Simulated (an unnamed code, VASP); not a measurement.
# Ta2N in VASP and in the unnamed code

```
Ta N
1.0
     3.06763    0.00000    0.00000
    -1.53381    2.65664    0.00000
     0.00000    0.00000    4.77716
Ta N
2 1
Direct
  0.66667 0.33333 0.74797
  0.33333 0.66667 0.25203
  0.00000 0.00000 0.00000
```

Alike in both runs: functional LDA; k mesh 9 × 9 × 4; occupations gaussian, width 0.1 eV; no spin polarisation.

The unnamed code relaxed the structure, and its values are those at the end. VASP's run is a single point on that final structure, the one shown.

```csv
,VASP,unnamed code
version,VASP 6.6.1,unnamed code
potentials or method,"VASP PAW LDA potentials, release 64 (Ta_pv, N)","scalar-relativistic, plane waves, PAW"
plane-wave cutoff (eV),520,420
valence electrons in the cell,27,31
```

```csv
,VASP,unnamed code,unnamed code less VASP
gap on the k mesh at the Fermi level (eV),none,none,-
pressure (GPa),1.5,-0.1,-1.56
rms of the force components (eV/Å),0.010,0.013,+0.0025
```

The unnamed code warns that its potentials were made for another functional, while VASP's fit it. LDA's correlation is that of Perdew and Zunger in VASP and of Perdew and Wang (1992) in the unnamed code. A gap of «none» marks a metal or a gap that the smearing closes. VASP's potentials hold 27 valence electrons a cell and the unnamed code's 31, so a difference there can come from the potentials and not from the codes.

Neither program's run includes spin-orbit coupling.

Run times:

- unnamed code: 3.8 s of wall time on 4 threads of an Arm Neoverse V1, started by `dft run input.yaml --threads 4 --pin off --max-ram 10240MiB --backend cpu --events-out ev --progress --plain --runs-dir out`.

Each time is that of a single run on a host shared with other jobs, which can slow it. The unnamed code's time covers its whole relaxation, of 6 steps. The unnamed code was a development build.
